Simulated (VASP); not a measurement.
Input of a VASP 6.6.1 run:

The input INCAR:

```
PREC = Accurate ; ENCUT = 400
EDIFF = 1E-6 ; ISMEAR = 1
SIGMA = 0.15 ; LREAL = False
LASPH = True ; NELM = 120
ALGO = Normal ; ISIF = 2
LWAVE = False ; LCHARG = True
GGA = PE ; LELF = True
LVHAR = True ; NBANDS = 26
GGA_COMPAT = False
```

Contents of KPOINTS:

```
Automatic mesh
0
Gamma
  4 4 2
```

POSCAR

```
InTeS3
1.0
    1.9550790000      3.4718920000      0.0259710000
   -2.0392500000      3.5204880000     -0.0136720000
   -1.9152340000      1.2068800000      9.9849690000
S Te In
3 1 1
Direct
    0.3632088543      0.2339077232      0.1637202969
    0.6940512499      0.7709291843      0.7933838291
    0.0391081644      0.9894661049      0.0133643182
    0.2370202665      0.5279887604      0.6760209280
    0.7884248519      0.4473379106      0.3316388686
```

Potentials or basis: VASP PAW PBE potentials, release 64 (S, Te, In_d).

Launch:

```sh
$ cat potpaw_PBE.64/S/POTCAR potpaw_PBE.64/Te/POTCAR potpaw_PBE.64/In_d/POTCAR > POTCAR
$ mpirun -np 1 vasp_std > vasp.out
```

Question: What does it give for the pressure?

Answer: -0.7 GPa.

Question: Predict the largest force.

Answer: 1.845 eV/Å.

Stress tensor (GPa, compression positive):
```
 1.69  1.31 -1.81
 1.31 -1.49 -2.50
-1.81 -2.50 -2.39
```

Caveat: the k points lie up to 0.46 Å⁻¹ apart.

Time and hardware: the PBE single point behind this (5 atoms in its input) took 1.9 min of wall time on one MPI rank of Intel Xeon 8259CL. The host was shared, so the time is rough.
